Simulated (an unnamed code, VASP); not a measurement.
# Ca: VASP beside the unnamed code

File POSCAR:

```
Ca
1.0
   -2.2624000000      2.2624000000      2.2400000000
    2.2624000000     -2.2624000000      2.2400000000
    2.2624000000      2.2624000000     -2.2400000000
Ca
1
Direct
    0.0000000000      0.0000000000      0.0000000000
```

Contents of INCAR.step1:

```
  PREC = Accurate
  ENCUT = 520
  ISMEAR = 0
  SIGMA = 0.15
  LREAL = False
  LASPH = True
  NELM = 60
  NBANDS = 11
  GGA = PE
  ALGO = Normal
  EDIFF = 1E-4
  LWAVE = True
  LCHARG = False
```

The input INCAR.step2:

```
  PREC = Accurate
  ENCUT = 520
  EDIFF = 1E-7
  ISMEAR = 0
  SIGMA = 0.15
  LREAL = False
  LASPH = True
  NELM = 60
  ALGO = Normal
  ISIF = 2
  LWAVE = False
  LCHARG = False
  METAGGA = R2SCAN
  LMIXTAU = True
  NBANDS = 11
  ISTART = 1
```

The input KPOINTS:

```
Automatic mesh
0
Gamma
  16 16 16
```

Input for the unnamed code:

```yaml
crystal:
  lattice:
    - [-2.2624, 2.2624, 2.24]
    - [2.2624, -2.2624, 2.24]
    - [2.2624, 2.2624, -2.24]
  atoms:
    - { symbol: Ca, position: [0.0, 0.0, 0.0] }
basis:
  ecutwfc: 500
kpoints:
  mp_grid: { grid: [16, 16, 16] }
hamiltonian:
  xc: r2scan
scf:
  occupations: { method: gaussian, width: 0.15 }
output:
  forces: true
  stress: true
  eigenvalues: true
```

Change from the starting cell: strain +0.0100 x Voigt [1, 1, 0, 0, 0, 0], atoms carried along.

Alike in both runs: task single point; functional r2SCAN; k mesh 16 × 16 × 16; occupations gaussian, width 0.15 eV; no spin polarisation.

|  | VASP | unnamed code |
| --- | --- | --- |
| version | VASP 6.6.1 | unnamed code |
| potentials or method | VASP PAW PBE potentials, release 64 (Ca_sv) | scalar-relativistic, plane waves, PAW |
| plane-wave cutoff (eV) | 520 | 500 |
| valence electrons in the cell | 10 | 10 |

|  | VASP | unnamed code | unnamed code less VASP |
| --- | --- | --- | --- |
| gap on the k mesh at the Fermi level (eV) | none | none | - |
| pressure (GPa) | -0.9 | -0.9 | -0.04 |

VASP's potentials were made for PBE, not for r2SCAN. A gap of «none» marks a metal or a gap that the smearing closes. With one functional, cell and mesh, what is left measures potentials, basis and numerics.

Time and hardware:

- unnamed code: 17 s of wall time on 1 thread of an Arm Neoverse V1, started by `dft run input.yaml --threads 1 --pin off --max-ram 2560MiB --backend cpu --events-out ev --progress --plain --runs-dir out`.

Each time is that of a single run on a host shared with other jobs, which can slow it. A run may also have computed things that aren't shown. The unnamed code was a development build. These times show the scale of the cost.
